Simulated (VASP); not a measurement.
Set up this calculation in VASP 6.6.1, as the native input.

* Task: relaxation of cell and atoms
* Functional: PBE
* Potentials or basis: VASP PAW PBE potentials, release 64 (La)
* Cutoff: 600 eV
* k mesh: 12 × 12 × 12
* Occupations: fermi-dirac, width 0.05 eV
* Spin: no spin polarisation
* Target pressure: 65 GPa
* Dipole correction: no
* Further INCAR settings: ALGO = Normal; EDIFF = 1e-07; IBRION = 2; EDIFFG = -0.005; NSW = 60; ISIF = 3

The structure of La lies in POSCAR:

```
La
1.0
    0.0000000000      2.6847865549      2.6847865549
    2.6847865549      0.0000000000      2.6847865549
    2.6847865549      2.6847865549      0.0000000000
La
2
Direct
   -0.1250000000     -0.1250000000     -0.1250000000
    0.1250000000      0.1250000000      0.1250000000
```

This isn't the form of La at room conditions, which is double hcp.

These files were run (other wordings do the same):

INCAR

```
PREC = Accurate
ENCUT = 600
EDIFF = 1E-7
ISMEAR = -1
SIGMA = 0.05
LREAL = F
LASPH = T
NELM = 60
ALGO = Normal
ISIF = 3
LWAVE = F
LCHARG = F
GGA = PE
IBRION = 2
NSW = 60
EDIFFG = -0.005
PSTRESS = 650.0
```

KPOINTS

```
Automatic mesh
0
Gamma
  12 12 12
```

Potentials or basis: VASP PAW PBE potentials, release 64 (La).

Launch:

```sh
$ cat potpaw_PBE.64/La/POTCAR > POTCAR
$ mpirun -np 1 vasp_std > vasp.out
```

Results of the run:

```
Relaxed volume                                             : 23.72 Å³/atom
Relaxed cell                                               : a = 4.064 Å, b = 4.064 Å, c = 4.064 Å, α = 60.00°, β = 60.00°, γ = 60.00°
Space group after relaxing (to 0.1 Å)                      : Fd-3m (No. 227)
Energy change on relaxing (the run minimises the enthalpy) : -2782.0 meV/atom
Ionic steps                                                : 8
Pressure after relaxing                                    : 65.0 GPa
Band gap on the k mesh                                     : zero (bands 11 and 12 overlap by 0.27 eV)
```

Caveat: the cell is relaxed towards a set pressure, so the run minimises the enthalpy, not the energy; the volume moved by over 15 % at a fixed basis, so the end points are rough; spin-orbit coupling is left out, which moves the levels of the heavy elements.

Wall time 5.5 min on 1 thread of Intel(R) Xeon(R) 6975P-C (Granite Rapids), on a shared host, peak memory 0.23 GiB.
